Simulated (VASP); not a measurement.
# Co (P4/mmm) in VASP: further runs

Co is run at these levels: PBE; tasks: single point, relaxation of cell and atoms.

Program: VASP 6.6.1. These are calculated values, not measurements. Logs are shortened: lines on timing, memory, paths and dates and some standing lists are left out, and cuts for length are marked.

### Step 1. The cell of the first run

It takes space group P4/mmm (No. 123, tetragonal). Conventional cell: a = 2.282 Å, b = 2.282 Å, c = 2.572 Å, α = 90.00°, β = 90.00°, γ = 90.00°. Co (site symmetry 4/mmm) has 6 Co at 2.28 to 2.57 Å within 3.0 Å.

The cell was generated, and may not be a known phase.

### Step 2. Single point, PBE, collinear spin, ferromagnetic start

File INCAR:

```
PREC     = Accurate       # precision mode
ENCUT    = 600            # plane-wave cutoff, eV
EDIFF    = 1E-6           # SCF threshold, eV
ISMEAR   = 0              # smearing method
SIGMA    = 0.1            # smearing width, eV
LREAL    = F              # projectors in reciprocal space
LASPH    = T              # aspherical terms in the spheres
NELM     = 200            # most SCF steps
ALGO     = Normal         # electronic algorithm
ISIF     = 2              # what is computed and relaxed
LWAVE    = F              # write WAVECAR
LCHARG   = F              # write CHGCAR
ISPIN    = 2              # spin polarisation
MAGMOM   = 3              # initial moments
LORBIT   = 11             # projections on sites
LMAXMIX  = 4              # l up to which the mixer works
GGA      = PE             # functional
NBANDS   = 14             # bands
GGA_COMPAT= F
```

File KPOINTS:

```
Automatic mesh
0
Gamma
  8 8 6
```

File POSCAR:

```
Co
1.0
    2.2819459800      0.0000000000      0.0000000000
    0.0000000000      2.2819459800      0.0000000000
    0.0000000000      0.0000000000      2.5717602300
Co
1
Direct
    0.5000000000      0.5000000000      0.0000000000
```

Potentials or basis: VASP PAW PBE potentials, release 64 (Co).

Command:

```bash
$ cat potpaw_PBE.64/Co/POTCAR > POTCAR
$ mpirun -np 1 vasp_std > vasp.out
```

OUTCAR:

```text
PREC = Accurate
   ENCUT = 600
   EDIFF = 1E-6
   ISMEAR = 0
   LREAL = F
   LASPH = T
   NELM = 200
   ISIF = 2
   ISPIN = 2
   LORBIT = 11
   GGA = PE

 ion  position               nearest neighbor table
   1  0.500  0.500  0.000-

  LATTYP: Found a simple tetragonal cell.
 ALAT       =     2.2819459800
 C/A-ratio  =     1.1270031160

  Lattice vectors:

 A1 = (   2.2819459800,   0.0000000000,   0.0000000000)
 A2 = (   0.0000000000,   2.2819459800,   0.0000000000)
 A3 = (   0.0000000000,   0.0000000000,   2.5717602300)

Analysis of symmetry for initial positions (statically):
=====================================================================
 Subroutine PRICEL returns:
 Original cell was already a primitive cell.

 Routine SETGRP: Setting up the symmetry group for a
 simple tetragonal supercell.

 Subroutine GETGRP returns: Found 16 space group operations
 (whereof 16 operations were pure point group operations)
 out of a pool of 16 trial point group operations.

The static configuration has the point symmetry D_4h.

Analysis of symmetry for dynamics (positions and initial velocities):
=====================================================================
 Subroutine PRICEL returns:
 Original cell was already a primitive cell.

 Routine SETGRP: Setting up the symmetry group for a
 simple tetragonal supercell.

 Subroutine GETGRP returns: Found 16 space group operations
 (whereof 16 operations were pure point group operations)
 out of a pool of 16 trial point group operations.

The dynamic configuration has the point symmetry D_4h.

Analysis of structural, dynamic, and magnetic symmetry:
=====================================================================
 Subroutine PRICEL returns:
 Original cell was already a primitive cell.

 Routine SETGRP: Setting up the symmetry group for a
 simple tetragonal supercell.

 Subroutine GETGRP returns: Found 16 space group operations
 (whereof 16 operations were pure point group operations)
 out of a pool of 16 trial point group operations.

The overall configuration has the point symmetry D_4h.

 Subroutine INISYM returns: Found 16 space group operations
 (whereof 16 operations are pure point group operations),
 and found     1 'primitive' translations

----------------------------------------------------------------------------------------

                                     Primitive cell

  volume of cell :      13.3919

  direct lattice vectors                    reciprocal lattice vectors
     2.281945980  0.000000000  0.000000000     0.438222468  0.000000000  0.000000000
     0.000000000  2.281945980  0.000000000     0.000000000  0.438222468  0.000000000
     0.000000000  0.000000000  2.571760230     0.000000000  0.000000000  0.388838737

  length of vectors
     2.281945980  2.281945980  2.571760230     0.438222468  0.438222468  0.388838737

  position of ions in fractional coordinates (direct lattice)
     0.500000000  0.500000000  0.000000000

  ion indices of the primitive-cell ions
   primitive index   ion index
                 1           1

----------------------------------------------------------------------------------------

 KPOINTS: Automatic mesh

Automatic generation of k-mesh.
 Grid dimensions read from file:
 generate k-points for:    8    8    6

 Generating k-lattice:

  Cartesian coordinates                     Fractional coordinates (reciprocal lattice)
     0.054777809  0.000000000  0.000000000     0.125000000  0.000000000  0.000000000
     0.000000000  0.054777809  0.000000000     0.000000000  0.125000000  0.000000000
     0.000000000  0.000000000  0.064806456     0.000000000  0.000000000  0.166666667

  Length of vectors
     0.054777809  0.054777809  0.064806456

  Shift w.r.t. Gamma in fractional coordinates (k-lattice)
     0.000000000  0.000000000  0.000000000

 Subroutine IBZKPT returns following result:
 ===========================================

 Found     60 irreducible k-points:

 Following reciprocal coordinates:
            Coordinates               Weight
  0.000000  0.000000  0.000000      1.000000
  0.125000  0.000000  0.000000      4.000000
  0.250000  0.000000  0.000000      4.000000
  0.375000  0.000000  0.000000      4.000000
  0.500000  0.000000  0.000000      2.000000
  0.125000  0.125000  0.000000      4.000000
[... 16 lines left out ...]
  0.375000  0.125000  0.166667     16.000000
  0.500000  0.125000  0.166667      8.000000
 [... further k-points ...]
   k-points           NKPTS =     60   k-points in BZ     NKDIM =     60   number of bands    NBANDS=     14
   number of dos      NEDOS =    301   number of ions     NIONS =      1
   total plane-waves  NPLWV =   7776
   dimension x,y,z NGX =    18 NGY =   18 NGZ =   24
   dimension x,y,z NGXF=    36 NGYF=   36 NGZF=   48
   ions per type =               1
   NGX,Y,Z   is equivalent  to a cutoff of  13.11, 13.11, 15.51 a.u.
   NGXF,Y,Z  is equivalent  to a cutoff of  26.23, 26.23, 31.03 a.u.
 SYSTEM =  unknown system
   PREC   = accura    normal or accurate (medium, high low for compatibility)
   ISTART =      0    job   : 0-new  1-cont  2-samecut
   ICHARG =      2    charge: 1-file 2-atom 10-const
   ISPIN  =      2    spin polarized calculation?
   LNONCOLLINEAR =      F non collinear calculations
   LSORBIT =      F    spin-orbit coupling
   LASPH  =      T    aspherical Exc in radial PAW
   ENCUT  =  600.0 eV  44.10 Ry    6.64 a.u.   4.56  4.56  5.14*2*pi/ulx,y,z
   NELM   =    200;   NELMIN=  2; NELMDL= -5     # of ELM steps
   EDIFF  = 0.1E-05   stopping-criterion for ELM
   LREAL  =      F    real-space projection
   EDIFFG = 0.1E-04   stopping-criterion for IOM
   NSW    =      0    number of steps for IOM
   IBRION =     -1    ionic relax: 0-MD 1-quasi-New 2-CG
   NFREE  =      0    steps in history (QN), initial steepest desc. (CG)
   ISIF   =      2    stress and relaxation
   ISYM   =      2    0-nonsym 1-usesym 2-fastsym
   POTIM  = 0.5000    time-step for ionic-motion
   TEBEG  =    0.0;   TEEND  =   0.0 temperature during run
   PSTRESS=    0.0 pullay stress
   NELECT =       9.0000    total number of electrons
   NUPDOWN=      -1.0000    fix difference up-down
   EMIN   =  10.00;   EMAX   =-10.00  energy-range for DOS
   EFERMI =   0.00;   METHOD = LEGACY
   ISMEAR =     0;   SIGMA  =   0.10  broadening in eV -4-tet -1-fermi 0-gaus
   EFERMI_NEDOS =   21; number of points for ismear=-14 and -15
   IALGO  =     38    algorithm
   IMIX   =      4    mixing-type and parameters
     AMIX     =   0.40;   BMIX     =  1.00
     AMIX_MAG =   1.60;   BMIX_MAG =  1.00
  volume/ion in A,a.u.               =      13.39        90.37
  Fermi-wavevector in a.u.,A,eV,Ry     =   1.433976  2.709822 27.977492  2.056288
  Thomas-Fermi vector in A             =   2.553435
   LORBIT       =     11    0 simple, 1 ext, 2 COOP (PROOUT), +10 PAW based schemes
   GGA     = PE    functional components
   LHFCALC =     F    Hartree Fock is set to
   AEXX    =    0.0000 exact exchange contribution
   IVDW    =     0    specifies the selected vdW correction
   LEPSILON=     F    determine dielectric tensor
   LRPA    =     F    only Hartree local field effects (RPA)
 spin polarized calculation
 Gauss-broadening in eV      SIGMA  =   0.10
  energy-cutoff  :      600.00
  volume of cell :       13.39
 maximum number of plane-waves:       464
   NGX =  9   NGY =  9   NGZ = 11

 number of electron       9.0000001 magnetization       1.8125373

 Free energy of the ion-electron system (eV)
  ---------------------------------------------------
  ext. energy  EPLUGINS =         0.00000000
  ---------------------------------------------------
  free energy    TOTEN  =        -6.19854598 eV

  energy without entropy =       -6.19150051  energy(sigma->0) =       -6.19502324

 E-fermi :   7.8098     XC(G=0): -12.0992

 val. band max:        7.8011795993   @ k =   0.3750   0.1250   0.5000
 cond. band min:       7.8237718029   @ k =   0.3750   0.0000   0.1667
 fundamental gap:      0.0225922036
 Fermi energy:         7.8098433570

 spin component 1

 k-point     1 :       0.0000    0.0000    0.0000
  band No.  band energies     occupation
      1      -0.1228      1.00000
      2       3.4314      1.00000
      3       3.7880      1.00000
      4       6.6401      1.00000
      5       6.6401      1.00000
      6       6.8011      1.00000
      7      22.1608      0.00000
      8      27.2486      0.00000
      9      28.3758      0.00000
     10      28.3758      0.00000
     11      31.9875      0.00000
     12      35.1229      0.00000
     13      44.5125      0.00000
     14      45.0048      0.00000
[... 375 lines left out ...]
 k-point    24 :       0.5000    0.1250    0.1667
  band No.  band energies     occupation
      1       4.2462      1.00000
      2       4.3465      1.00000
      3       5.0691      1.00000
      4       5.1046      1.00000
      5       6.4415      1.00000
      6       9.1994      0.00000
      7      12.0643      0.00000
      8      24.9766      0.00000
      9      25.9539      0.00000
     10      30.4943      0.00000
     11      32.6946      0.00000
     12      38.3618      0.00000
     13      40.7730      0.00000
     14      42.5087      0.00000

 [... further k-points ...]

 spin component 2

 k-point     1 :       0.0000    0.0000    0.0000
  band No.  band energies     occupation
      1      -0.0166      1.00000
      2       4.6854      1.00000
      3       5.1375      1.00000
      4       8.8514      0.00000
      5       8.8514      0.00000
      6       9.2180      0.00000
      7      22.4534      0.00000
      8      27.5702      0.00000
      9      28.7239      0.00000
     10      28.7239      0.00000
     11      32.1964      0.00000
     12      35.0997      0.00000
     13      45.1611      0.00000
     14      48.0528      0.00000
[... 375 lines left out ...]
 k-point    24 :       0.5000    0.1250    0.1667
  band No.  band energies     occupation
      1       5.4437      1.00000
      2       5.6167      1.00000
      3       6.4307      1.00000
      4       7.0702      1.00000
      5       8.5990      0.00000
      6       9.9475      0.00000
      7      13.0447      0.00000
      8      25.1176      0.00000
      9      26.5260      0.00000
     10      30.5638      0.00000
     11      33.1722      0.00000
     12      38.4244      0.00000
     13      41.2058      0.00000
     14      42.5034      0.00000

 [... further k-points ...]

------------------------ aborting loop because EDIFF is reached ----------------------------------------

  FORCE on cell =-STRESS in cart. coord.  units (eV):
  Direction    XX          YY          ZZ          XY          YZ          ZX
  --------------------------------------------------------------------------------------
  -------------------------------------------------------------------------------------
  Total        0.2597356      0.2597356     -1.5823535      0.0000000      0.0000000      0.0000000
  in kB       31.0742708     31.0742708   -189.3097191      0.0000000      0.0000000      0.0000000
  external PRESSURE =     -42.3870591 kB  Pullay stress =       0.0000000 kB

 VOLUME and BASIS-vectors are now :
 -----------------------------------------------------------------------------
  energy-cutoff  :      600.00
  volume of cell :       13.39
      direct lattice vectors                 reciprocal lattice vectors
     2.281945980  0.000000000  0.000000000     0.438222468  0.000000000  0.000000000
     0.000000000  2.281945980  0.000000000     0.000000000  0.438222468  0.000000000
     0.000000000  0.000000000  2.571760230     0.000000000  0.000000000  0.388838737

 POSITION                                       TOTAL-FORCE (eV/Angst)
 -----------------------------------------------------------------------------------
      1.14097      1.14097      0.00000         0.000000      0.000000      0.000000
 -----------------------------------------------------------------------------------
    total drift:                                0.000000      0.000000      0.000000

  FREE ENERGIE OF THE ION-ELECTRON SYSTEM (eV)
  ---------------------------------------------------
  free  energy   TOTEN  =        -6.1985459759 eV

  energy  without entropy=       -6.1915005124  energy(sigma->0) =       -6.19502324

 total charge

# of ion       s       p       d       tot
------------------------------------------
    1        0.483   0.381   7.270   8.135

 magnetization (x)

# of ion       s       p       d       tot
------------------------------------------
    1        0.002  -0.015   1.842   1.830
```

Run time: 29 s. Hardware: 1 thread of Intel Xeon 8481C, shared host; peak memory 0.14 GiB.

What came out:

```
Free energy                                           : -6.1985 eV
Pressure                                              : -4.2 GPa
Net moment                                            : 1.81 μB per cell
Site moments                                          : Co +1.83 μB
Valence electrons inside the program's atomic spheres : Co 8.13
```

Stress tensor (GPa, compression positive):
```
  3.11   0.00   0.00
  0.00   3.11   0.00
  0.00   0.00 -18.93
```

Levels at points of the mesh, in eV from the Fermi level:
Spin up:
```csv
k point,band 2,band 3,band 4,band 5,band 6,band 7,band 8,band 9
"(0.00, 0.00, 0.00)",-4.38,-4.02,-1.17,-1.17,-1.01,14.35,19.44,20.57
"(0.50, 0.00, 0.00)",-3.35,-2.70,-2.20,-1.04,-0.82,4.00,20.89,21.98
"(0.50, 0.50, 0.00)",-2.60,-2.36,-2.36,0.25,5.90,5.90,11.44,12.08
"(0.00, 0.00, 0.50)",-4.16,-1.87,-1.72,-1.72,-0.97,1.78,24.49,26.26
"(0.50, 0.00, 0.50)",-3.70,-2.10,-1.49,-0.31,3.91,4.76,10.20,10.22
"(0.50, 0.50, 0.50)",-3.72,-3.72,-0.33,0.27,11.01,11.01,11.72,13.11
```
Spin down:
```
           k point  band 1  band 2  band 3  band 4  band 5  band 6  band 7  band 8
(0.00, 0.00, 0.00)   -7.83   -3.12   -2.67    1.04    1.04    1.41   14.64   19.76
(0.50, 0.00, 0.00)   -3.20   -1.99   -0.83   -0.73    0.05    1.19    5.09   20.71
(0.50, 0.50, 0.00)   -3.70   -1.15   -0.31   -0.31    1.90    6.05    6.05   12.03
(0.00, 0.00, 0.50)   -4.25   -2.87   -1.88    0.40    0.40    1.45    3.04   24.32
(0.50, 0.00, 0.50)   -3.32   -2.44    0.17    0.67    1.44    4.04    4.90   10.82
(0.50, 0.50, 0.50)   -2.96   -1.99   -1.99    1.46    1.93   11.35   11.35   12.06
```

Caveat: the k points lie up to 0.41 Å⁻¹ apart.

### Step 3. Relaxation of cell and atoms, PBE, collinear spin, ferromagnetic start

File INCAR:

```
SYSTEM = Co
PREC = Accurate
ENCUT = 600
EDIFF = 1E-7
ISMEAR = 0
SIGMA = 0.1
LREAL = .FALSE.
LASPH = .TRUE.
NELM = 200
ALGO = Normal
ISIF = 3
LWAVE = .FALSE.
LCHARG = .FALSE.
ISPIN = 2
MAGMOM = 3
LORBIT = 11
LMAXMIX = 4
GGA = PE
IBRION = 2
NSW = 90
EDIFFG = -0.04
GGA_COMPAT = .FALSE.
NELMIN = 4
```

File KPOINTS:

```
Automatic mesh
0
G
  8 8 6
  0 0 0
```

POSCAR is that of step 2.

Potentials or basis: VASP PAW PBE potentials, release 64 (Co).

Command:

```bash
$ cat potpaw_PBE.64/Co/POTCAR > POTCAR
$ mpirun -np 1 vasp_std > vasp.out
```

It took 60 s on 1 thread of Intel Xeon 8481C, shared host; peak memory 0.15 GiB.

The run converged. Its results:

```yaml
Free_energy: -6.2877 eV
Relaxed_volume: 12.73 Å³/atom
Relaxed_cell: a = 2.335 Å, b = 2.335 Å, c = 2.334 Å, α = 90.00°, β = 90.00°, γ = 90.00°
Space_group_after_relaxing_to_0.1_Å: Pm-3m (No. 221)
Energy_gained_by_relaxing: 89.2 meV/atom
Ionic_steps: 6
Pressure_after_relaxing: -0.1 GPa
Net_moment: 1.88 μB per cell
Site_moments: Co +1.88 μB
Valence_electrons_inside_the_program's_atomic_spheres: Co 8.17
```

Stress tensor (GPa, compression positive):
```
 0.03  0.00  0.00
 0.00  0.03  0.00
 0.00  0.00 -0.33
```

Step by step:
| step | energy change (eV) | largest force (eV/Å) | pressure (GPa) | volume (Å³) |
| --- | --- | --- | --- | --- |
| 1 | 0.0000 | 0.0000 | -4.27 | 13.39 |
| 2 | -0.0847 | 0.0000 | 0.35 | 12.68 |
| 3 | -0.0873 | 0.0000 | 1.55 | 12.56 |
| 4 | -0.0875 | 0.0000 | 2.02 | 12.52 |
| 5 | -0.0890 | 0.0000 | -0.82 | 12.79 |
| 6 | -0.0892 | 0.0000 | -0.09 | 12.73 |

Final structure:
```cif
data_structure
_symmetry_space_group_name_H-M 'P 1'
_symmetry_Int_Tables_number 1
_cell_length_a 2.3349
_cell_length_b 2.3349
_cell_length_c 2.3343
_cell_angle_alpha 90.000
_cell_angle_beta 90.000
_cell_angle_gamma 90.000
_cell_volume 12.73
loop_
_atom_site_label
_atom_site_type_symbol
_atom_site_fract_x
_atom_site_fract_y
_atom_site_fract_z
_atom_site_occupancy
Co1 Co 0.50000 0.50000 0.00000 1
```

Levels at points of the mesh, in eV from the Fermi level:
Spin up:
```csv
k point,band 1,band 2,band 3,band 4,band 5,band 6,band 7,band 8,band 9,band 10
"(0.00, 0.00, 0.00)",-8.32,-4.43,-4.39,-1.22,-1.22,-1.19,18.85,18.85,18.86,22.73
"(0.50, 0.00, 0.00)",-4.52,-3.97,-2.32,-2.30,-1.43,-1.12,3.41,23.38,25.96,26.26
"(0.50, 0.50, 0.00)",-5.18,-3.56,-2.10,-2.10,-0.09,4.82,4.82,10.78,11.28,30.13
"(0.00, 0.00, 0.50)",-4.51,-3.94,-2.33,-2.33,-1.45,-1.09,3.41,23.36,25.93,26.27
"(0.50, 0.00, 0.50)",-5.21,-3.52,-2.11,-2.08,-0.11,4.80,4.84,10.76,11.30,30.14
"(0.50, 0.50, 0.50)",-4.29,-4.29,-4.26,-0.06,-0.03,11.47,11.52,11.52,13.00,16.48
```
Spin down:
```csv
k point,band 1,band 2,band 3,band 4,band 5,band 6,band 7
"(0.00, 0.00, 0.00)",-8.16,-3.08,-3.06,1.13,1.13,1.14,19.24
"(0.50, 0.00, 0.00)",-3.66,-2.55,-1.39,-0.14,-0.14,1.24,4.60
"(0.50, 0.50, 0.00)",-3.73,-2.19,0.13,0.13,1.66,5.02,5.02
"(0.00, 0.00, 0.50)",-3.67,-2.54,-1.39,-0.14,-0.14,1.25,4.60
"(0.50, 0.00, 0.50)",-3.73,-2.18,0.13,0.13,1.65,5.02,5.03
"(0.50, 0.50, 0.50)",-2.52,-2.52,-2.51,1.71,1.72,11.90,11.90
```

Caveat: the k points lie up to 0.45 Å⁻¹ apart in the final cell.
